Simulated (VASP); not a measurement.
# Si (Fd-3m) in VASP: single point with r2SCAN

Aim: the single point of Si with r2SCAN.

All numbers are computed with VASP 6.6.1; they aren't measurements. Logs are shortened: lines on timing, memory, paths and dates and some standing lists are left out, and cuts for length are marked.

## (1) The cell of the first run

It takes space group Fd-3m (No. 227, cubic). The conventional cell has a = 5.444 Å, b = 5.444 Å, c = 5.444 Å, α = 90.00°, β = 90.00°, γ = 90.00°. Within 3.1 Å of Si (site symmetry -43m) lie 4 Si at 2.36 Å.

## (2) Single point, r2SCAN

The input, POSCAR:

```
Si
1.0
    0.0000000000      2.7219768583      2.7219768583
    2.7219768583      0.0000000000      2.7219768583
    2.7219768583      2.7219768583      0.0000000000
Si
2
Direct
    0.0000000000      0.0000000000      0.0000000000
    0.2500000000      0.2500000000      0.2500000000
```

The input, INCAR.step1:

```
SYSTEM = Si
PREC     = Accurate       ! precision mode
ENCUT    = 550            ! plane-wave cutoff, eV
ISMEAR   = 0              ! smearing method
SIGMA    = 0.02           ! smearing width, eV
LREAL    = .False.        ! projectors in reciprocal space
LASPH    = .True.         ! aspherical terms in the spheres
NELM     = 120            ! most SCF steps
NBANDS   = 11             ! bands
GGA      = PE             ! functional
ALGO     = Normal         ! electronic algorithm
EDIFF    = 1E-5           ! SCF threshold, eV
LWAVE    = .True.         ! write WAVECAR
LCHARG   = .False.        ! write CHGCAR
GGA_COMPAT= .False.
```

The input, INCAR.step2:

```
SYSTEM = Si
PREC     = Accurate       ! precision mode
ENCUT    = 550            ! plane-wave cutoff, eV
EDIFF    = 1E-6           ! SCF threshold, eV
ISMEAR   = 0              ! smearing method
SIGMA    = 0.02           ! smearing width, eV
LREAL    = .False.        ! projectors in reciprocal space
LASPH    = .True.         ! aspherical terms in the spheres
NELM     = 120            ! most SCF steps
ALGO     = Normal         ! electronic algorithm
ISIF     = 2              ! what is computed and relaxed
LWAVE    = .False.        ! write WAVECAR
LCHARG   = .False.        ! write CHGCAR
METAGGA  = R2SCAN         ! meta-GGA
LMIXTAU  = .True.       
NBANDS   = 11             ! bands
ISTART   = 1            
GGA_COMPAT= .False.
```

The input, KPOINTS:

```
Automatic mesh
0
Gamma
  8 8 8
  0 0 0
```

Potentials or basis: VASP PAW PBE potentials, release 64 (Si).

Launch:

```bash
cat potpaw_PBE.64/Si/POTCAR > POTCAR
cp INCAR.step1 INCAR
mpirun -np 1 vasp_std > vasp.out
cp INCAR.step2 INCAR
mpirun -np 1 vasp_std > vasp.out
```

OUTCAR:

```text
SYSTEM = Si
   PREC = Accurate
   ENCUT = 550
   EDIFF = 1E-6
   ISMEAR = 0
   LREAL = .False.
   LASPH = .True.
   NELM = 120
   ISIF = 2
   METAGGA = R2SCAN
   ISTART = 1

 ion  position               nearest neighbor table
   1  0.000  0.000  0.000-   2 2.36   2 2.36   2 2.36   2 2.36
   2  0.250  0.250  0.250-   1 2.36   1 2.36   1 2.36   1 2.36

  LATTYP: Found a face centered cubic cell.
 ALAT       =     5.4439537166

  Lattice vectors:

 A1 = (   0.0000000000,   2.7219768583,   2.7219768583)
 A2 = (   2.7219768583,   0.0000000000,   2.7219768583)
 A3 = (   2.7219768583,   2.7219768583,   0.0000000000)

Analysis of symmetry for initial positions (statically):
=====================================================================
 Subroutine PRICEL returns:
 Original cell was already a primitive cell.

 Routine SETGRP: Setting up the symmetry group for a
 face centered cubic supercell.

 Subroutine GETGRP returns: Found 48 space group operations
 (whereof 24 operations were pure point group operations)
 out of a pool of 48 trial point group operations.

The static configuration has the point symmetry T_d .
 The point group associated with its full space group is O_h .

Analysis of symmetry for dynamics (positions and initial velocities):
=====================================================================
 Subroutine PRICEL returns:
 Original cell was already a primitive cell.

 Routine SETGRP: Setting up the symmetry group for a
 face centered cubic supercell.

 Subroutine GETGRP returns: Found 48 space group operations
 (whereof 24 operations were pure point group operations)
 out of a pool of 48 trial point group operations.

The dynamic configuration has the point symmetry T_d .
 The point group associated with its full space group is O_h .

 Subroutine INISYM returns: Found 48 space group operations
 (whereof 24 operations are pure point group operations),
 and found     1 'primitive' translations

----------------------------------------------------------------------------------------

                                     Primitive cell

  volume of cell :      40.3351

  direct lattice vectors                    reciprocal lattice vectors
     0.000000000  2.721976858  2.721976858    -0.183690026  0.183690026  0.183690026
     2.721976858  0.000000000  2.721976858     0.183690026 -0.183690026  0.183690026
     2.721976858  2.721976858  0.000000000     0.183690026  0.183690026 -0.183690026

  length of vectors
     3.849456589  3.849456589  3.849456589     0.318160458  0.318160458  0.318160458

  position of ions in fractional coordinates (direct lattice)
     0.000000000  0.000000000  0.000000000
     0.250000000  0.250000000  0.250000000

  ion indices of the primitive-cell ions
   primitive index   ion index
                 1           1
                 2           2

----------------------------------------------------------------------------------------

 KPOINTS: Automatic mesh

Automatic generation of k-mesh.
 Grid dimensions read from file:
 generate k-points for:    8    8    8

 Generating k-lattice:

  Cartesian coordinates                     Fractional coordinates (reciprocal lattice)
    -0.022961253  0.022961253  0.022961253     0.125000000  0.000000000  0.000000000
     0.022961253 -0.022961253  0.022961253     0.000000000  0.125000000  0.000000000
     0.022961253  0.022961253 -0.022961253     0.000000000  0.000000000  0.125000000

  Length of vectors
     0.039770057  0.039770057  0.039770057

  Shift w.r.t. Gamma in fractional coordinates (k-lattice)
     0.000000000  0.000000000  0.000000000

 Subroutine IBZKPT returns following result:
 ===========================================

 Found     29 irreducible k-points:

 Following reciprocal coordinates:
            Coordinates               Weight
  0.000000  0.000000  0.000000      1.000000
  0.125000  0.000000  0.000000      8.000000
  0.250000  0.000000  0.000000      8.000000
  0.375000  0.000000  0.000000      8.000000
  0.500000  0.000000  0.000000      4.000000
  0.125000  0.125000  0.000000      6.000000
[... 16 lines left out ...]
  0.500000  0.250000  0.125000     48.000000
 -0.375000  0.250000  0.125000     24.000000
 [... further k-points ...]
   k-points           NKPTS =     29   k-points in BZ     NKDIM =     29   number of bands    NBANDS=     11
   number of dos      NEDOS =    301   number of ions     NIONS =      2
   total plane-waves  NPLWV =  27000
   dimension x,y,z NGX =    30 NGY =   30 NGZ =   30
   dimension x,y,z NGXF=    60 NGYF=   60 NGZF=   60
   ions per type =               2
   NGX,Y,Z   is equivalent  to a cutoff of  12.96, 12.96, 12.96 a.u.
   NGXF,Y,Z  is equivalent  to a cutoff of  25.91, 25.91, 25.91 a.u.
 SYSTEM =  Si
   PREC   = accura    normal or accurate (medium, high low for compatibility)
   ISTART =      1    job   : 0-new  1-cont  2-samecut
   ICHARG =      0    charge: 1-file 2-atom 10-const
   ISPIN  =      1    spin polarized calculation?
   LNONCOLLINEAR =      F non collinear calculations
   LSORBIT =      F    spin-orbit coupling
   LASPH  =      T    aspherical Exc in radial PAW
   ENCUT  =  550.0 eV  40.42 Ry    6.36 a.u.   7.36  7.36  7.36*2*pi/ulx,y,z
   NELM   =    120;   NELMIN=  2; NELMDL=  0     # of ELM steps
   EDIFF  = 0.1E-05   stopping-criterion for ELM
   LREAL  =      F    real-space projection
   EDIFFG = 0.1E-04   stopping-criterion for IOM
   NSW    =      0    number of steps for IOM
   IBRION =     -1    ionic relax: 0-MD 1-quasi-New 2-CG
   NFREE  =      0    steps in history (QN), initial steepest desc. (CG)
   ISIF   =      2    stress and relaxation
   ISYM   =      2    0-nonsym 1-usesym 2-fastsym
   POTIM  = 0.5000    time-step for ionic-motion
   TEBEG  =    0.0;   TEEND  =   0.0 temperature during run
   PSTRESS=    0.0 pullay stress
   NELECT =       8.0000    total number of electrons
   NUPDOWN=      -1.0000    fix difference up-down
   EMIN   =  10.00;   EMAX   =-10.00  energy-range for DOS
   EFERMI =   0.00;   METHOD = LEGACY
   ISMEAR =     0;   SIGMA  =   0.02  broadening in eV -4-tet -1-fermi 0-gaus
   EFERMI_NEDOS =   21; number of points for ismear=-14 and -15
   IALGO  =     38    algorithm
   IMIX   =      4    mixing-type and parameters
     AMIX     =   0.40;   BMIX     =  1.00
     AMIX_MAG =   1.60;   BMIX_MAG =  1.00
  volume/ion in A,a.u.               =      20.17       136.10
  Fermi-wavevector in a.u.,A,eV,Ry     =   0.954722  1.804164 12.401638  0.911495
  Thomas-Fermi vector in A             =   2.083495
   LORBIT       =      0    0 simple, 1 ext, 2 COOP (PROOUT), +10 PAW based schemes
   METAGGA = R2SCAN    functional components
   LHFCALC =     F    Hartree Fock is set to
   AEXX    =    0.0000 exact exchange contribution
   IVDW    =     0    specifies the selected vdW correction
   LEPSILON=     F    determine dielectric tensor
   LRPA    =     F    only Hartree local field effects (RPA)
 non-spin polarized calculation
 Gauss-broadening in eV      SIGMA  =   0.02
  energy-cutoff  :      550.00
  volume of cell :       40.34
 maximum number of plane-waves:      1243
 NGX is ok and might be reduce to    30

 number of electron       8.0000001 magnetization

 Free energy of the ion-electron system (eV)
  ---------------------------------------------------
  ext. energy  EPLUGINS =         0.00000000
  ---------------------------------------------------
  free energy    TOTEN  =       -17.54696564 eV

  energy without entropy =      -17.54696564  energy(sigma->0) =      -17.54696564

 E-fermi :   5.8215     XC(G=0):  -9.8252

 val. band max:        5.6646957695   @ k =   0.0000   0.0000   0.0000
 cond. band min:       6.4901510522   @ k =   0.3750   0.3750   0.0000
 fundamental gap:      0.8254552827
 Fermi energy:         5.8214641654

 k-point     1 :       0.0000    0.0000    0.0000
  band No.  band energies     occupation
      1      -6.8095      2.00000
      2       5.6647      2.00000
      3       5.6647      2.00000
      4       5.6647      2.00000
      5       8.4196      0.00000
      6       8.4196      0.00000
      7       8.4196      0.00000
      8       9.5639      0.00000
      9      13.7873      0.00000
     10      13.7873      0.00000
     11      14.3334      0.00000

 k-point     2 :       0.1250    0.0000    0.0000
  band No.  band energies     occupation
      1      -6.5960      2.00000
      2       4.0316      2.00000
      3       5.3617      2.00000
      4       5.3617      2.00000
      5       8.4473      0.00000
      6       8.8661      0.00000
      7       8.8661      0.00000
      8      10.8769      0.00000
      9      13.3118      0.00000
     10      13.3118      0.00000
     11      15.1212      0.00000

 k-point     3 :       0.2500    0.0000    0.0000
  band No.  band energies     occupation
      1      -5.9732      2.00000
      2       1.6081      2.00000
      3       4.8647      2.00000
      4       4.8647      2.00000
      5       8.0082      0.00000
      6       9.4177      0.00000
      7       9.4177      0.00000
      8      13.1593      0.00000
      9      13.2892      0.00000
     10      13.2892      0.00000
     11      15.3431      0.00000
[... 267 lines left out ...]
 k-point    23 :       0.5000    0.2500    0.1250
  band No.  band energies     occupation
      1      -4.4904      2.00000
      2      -0.3947      2.00000
      3       2.2285      2.00000
      4       3.6517      2.00000
      5       8.8224      0.00000
      6       9.5295      0.00000
      7      11.0727      0.00000
      8      12.0028      0.00000
      9      15.2579      0.00000
     10      16.0319      0.00000
     11      18.3985      0.00000

 k-point    24 :      -0.3750    0.2500    0.1250
  band No.  band energies     occupation
      1      -3.8103      2.00000
      2      -1.3817      2.00000
      3       2.0972      2.00000
      4       3.4111      2.00000
      5       9.0421      0.00000
      6       9.0766      0.00000
      7      11.9831      0.00000
      8      13.2550      0.00000
      9      13.5740      0.00000
     10      16.8950      0.00000
     11      18.0930      0.00000

 [... further k-points ...]

------------------------ aborting loop because EDIFF is reached ----------------------------------------

  FORCE on cell =-STRESS in cart. coord.  units (eV):
  Direction    XX          YY          ZZ          XY          YZ          ZX
  --------------------------------------------------------------------------------------
  -------------------------------------------------------------------------------------
  Total       -0.0543090     -0.0543090     -0.0543090     -0.0000000      0.0000000     -0.0000000
  in kB       -2.1572427     -2.1572427     -2.1572427     -0.0000000      0.0000000     -0.0000000
  external PRESSURE =      -2.1572427 kB  Pullay stress =       0.0000000 kB

 VOLUME and BASIS-vectors are now :
 -----------------------------------------------------------------------------
  energy-cutoff  :      550.00
  volume of cell :       40.34
      direct lattice vectors                 reciprocal lattice vectors
     0.000000000  2.721976858  2.721976858    -0.183690026  0.183690026  0.183690026
     2.721976858  0.000000000  2.721976858     0.183690026 -0.183690026  0.183690026
     2.721976858  2.721976858  0.000000000     0.183690026  0.183690026 -0.183690026

 POSITION                                       TOTAL-FORCE (eV/Angst)
 -----------------------------------------------------------------------------------
      0.00000      0.00000      0.00000         0.000000     -0.000000      0.000000
      1.36099      1.36099      1.36099        -0.000000      0.000000     -0.000000
 -----------------------------------------------------------------------------------
    total drift:                               -0.000000     -0.000000     -0.000000

  FREE ENERGIE OF THE ION-ELECTRON SYSTEM (eV)
  ---------------------------------------------------
  free  energy   TOTEN  =       -17.5469656447 eV

  energy  without entropy=      -17.5469656447  energy(sigma->0) =      -17.54696564
```

Wall time 54 s (1 thread of Intel Xeon 8481C, shared host); peak memory 0.16 GiB.

Results:

```
Free energy            : -17.5470 eV
Pressure               : -0.2 GPa
Band gap on the k mesh : 0.83 eV (least direct gap 2.75 eV)
```

Levels at points of the mesh, in eV from the valence-band top:
```tsv
k point	band 1	band 2	band 3	band 4	band 5	band 6	band 7	band 8
(0.00, 0.00, 0.00)	-12.47	0.00	0.00	0.00	2.75	2.75	2.75	3.90
(0.50, 0.00, 0.00)	-10.04	-7.23	-1.27	-1.27	1.86	3.59	3.59	8.33
(0.50, 0.50, 0.00)	-8.13	-8.13	-2.99	-2.99	0.93	0.93	10.82	10.82
```

Caveat: the PAW data sets were made with another functional, which shifts forces and pressure a little.
